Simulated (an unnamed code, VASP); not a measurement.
**Two plane-wave programs on CoSi2**

```
Co Si
1.0
     2.70019    0.00000    0.00000
     0.00000    2.70019    0.00000
     0.00000    0.00000    5.09013
Co Si
1 2
Direct
  0.00000 0.00000 0.00000
  0.50000 0.50000 0.27153
  0.50000 0.50000 0.72847
```

Alike in both runs: functional r2SCAN; k mesh 16 × 16 × 8; occupations gaussian, width 0.1 eV; collinear spin.

The unnamed code relaxed the structure, and its values are those at the end. VASP's run is a single point on that final structure, the one shown.

```csv
,VASP,unnamed code
version,VASP 6.6.1,unnamed code
potentials or method,"VASP PAW PBE potentials, release 64 (Co, Si)","scalar-relativistic, plane waves, PAW"
plane-wave cutoff (eV),520,500
valence electrons in the cell,17,25
```

The unnamed code gave:

* gap on the k mesh at the Fermi level (eV): none
* pressure (GPa): 0.0
* net moment per atom (μB): 0.16
* size of the moment on the site where the two differ most (μB): 0.51

Q: Estimate VASP's values.

A: gap on the k mesh at the Fermi level (eV): none; pressure (GPa): -0.1; net moment per atom (μB): 0.16; size of the moment on the site where the two differ most (μB): 0.49.

VASP's potentials were made for PBE, not for r2SCAN. Site moments also hang on the region over which each program counts them. A gap of «none» marks a metal or a gap that the smearing closes. VASP's potentials hold 17 valence electrons a cell and the unnamed code's 25, so a difference there can come from the potentials and not from the codes.

Time and hardware:

|  | unnamed code | VASP |
| --- | --- | --- |
| wall time | 182 s | not given |
| run on | 1 thread | 1 core |
| processor | Arm Neoverse V1 | Intel Xeon 8259CL |
| launch command | `dft run input.yaml --threads 1 --pin off --max-ram 2560MiB --backend cpu --events-out ev --progress --plain --runs-dir out` | `mpirun -np 1 vasp_std > vasp.out` |

Each time is that of a single run on a host shared with other jobs, which can slow it. The unnamed code's time covers its whole relaxation, of 4 steps. The unnamed code was a development build.
